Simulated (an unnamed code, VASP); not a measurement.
## Re in VASP and in the unnamed code

INCAR

```
SYSTEM = Re
ALGO = Normal
EDIFF = 1E-6
ENCUT = 600
GGA = PE
GGA_COMPAT = .FALSE.
ISIF = 2
ISMEAR = 0
LASPH = .TRUE.
LCHARG = .FALSE.
LREAL = .FALSE.
LWAVE = .FALSE.
NBANDS = 14
NELM = 120
PREC = Accurate
SIGMA = 0.1
```

Contents of KPOINTS:

```
k-points
0
G
  8 8 8
  0 0 0
```

POSCAR

```
Re
1.0
   -2.4064138552      2.4064138552      1.3127431791
    2.4064138552     -2.4064138552      1.3127431791
    2.4064138552      2.4064138552     -1.3127431791
Re
2
Direct
    0.0000000000      0.0000000000      0.0000000000
    0.7500000000      0.2500000000      0.5000000000
```

Input for the unnamed code:

```yaml
crystal:
  lattice:
    - [-2.4064138552, 2.4064138552, 1.3127431791]
    - [2.4064138552, -2.4064138552, 1.3127431791]
    - [2.4064138552, 2.4064138552, -1.3127431791]
  atoms:
    - { symbol: Re, position: [0.0, 0.0, 0.0] }
    - { symbol: Re, position: [0.75, 0.25, 0.5] }
basis:
  ecutwfc: 420
kpoints:
  mp_grid: { grid: [8, 8, 8] }
hamiltonian:
  xc: pbe
scf:
  occupations: { method: gaussian, width: 0.1 }
  lower_state_search: "off"
output:
  forces: true
  stress: true
  eigenvalues: true
```

Alike in both runs: task single point; functional PBE; k mesh 8 × 8 × 8; occupations gaussian, width 0.1 eV; no spin polarisation.

```csv
,VASP,unnamed code
version,VASP 6.6.1,unnamed code
potentials or method,"VASP PAW PBE potentials, release 64 (Re)","scalar-relativistic, plane waves, PAW"
plane-wave cutoff (eV),600,420
valence electrons in the cell,14,30
```

|  | VASP | unnamed code | unnamed code less VASP |
| --- | --- | --- | --- |
| gap on the k mesh at the Fermi level (eV) | none | none | - |
| pressure (GPa) | 27.3 | 28.1 | +0.84 |
| traceless stress, the component that is largest in VASP (GPa) | -12.73 | -13.54 | -0.807 |

A gap of «none» marks a metal or a gap that the smearing closes. VASP's potentials hold 14 valence electrons a cell and the unnamed code's 30, so a difference there can come from the potentials and not from the codes.

Neither program's run includes spin-orbit coupling.
